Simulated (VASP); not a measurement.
Wanted: the native input for a VASP 6.6.1 run.

```
Task                   : single point
Functional             : LDA
Potentials or basis    : VASP PAW LDA potentials, release 64 (Pt)
Cutoff                 : 500 eV
k mesh                 : 19 × 19 × 19
Occupations            : fermi-dirac, width 0.1 eV
Spin                   : no spin polarisation
Dipole correction      : no
Further INCAR settings : ALGO = Normal; EDIFF = 1e-06; NBANDS = 11
```

The structure of Pt lies in POSCAR:

```
Pt
1.0
    0.0000000000      1.9475904687      1.9475904687
    1.9475904687      0.0000000000      1.9475904687
    1.9475904687      1.9475904687      0.0000000000
Pt
1
Direct
    0.0000000000      0.0000000000      0.0000000000
```

The input as run:

INCAR

```
PREC = Accurate ; ENCUT = 500
EDIFF = 1E-6 ; ISMEAR = -1
SIGMA = 0.1 ; LREAL = F
LASPH = T ; NELM = 120
ALGO = Normal ; ISIF = 2
LWAVE = F ; LCHARG = T
GGA = CA ; LELF = T
LVHAR = T ; NBANDS = 11
GGA_COMPAT = F
```

KPOINTS

```
regular mesh
0
Gamma
  19 19 19
```

Potentials or basis: VASP PAW LDA potentials, release 64 (Pt).

Command:

```sh
$ cat potpaw_LDA.64/Pt/POTCAR > POTCAR
$ mpirun -np 1 vasp_std > vasp.out
```

Results of the run:

| Quantity | Value |
| --- | --- |
| Pressure | 0.8 GPa |
| Band gap on the k mesh | zero (bands 5 and 6 overlap by 2.28 eV) |

Caveat: spin-orbit coupling is left out, which moves the levels of the heavy elements.

Wall time 37 s on 1 thread of Intel Xeon 8481C, on a shared host, peak memory 0.15 GiB.
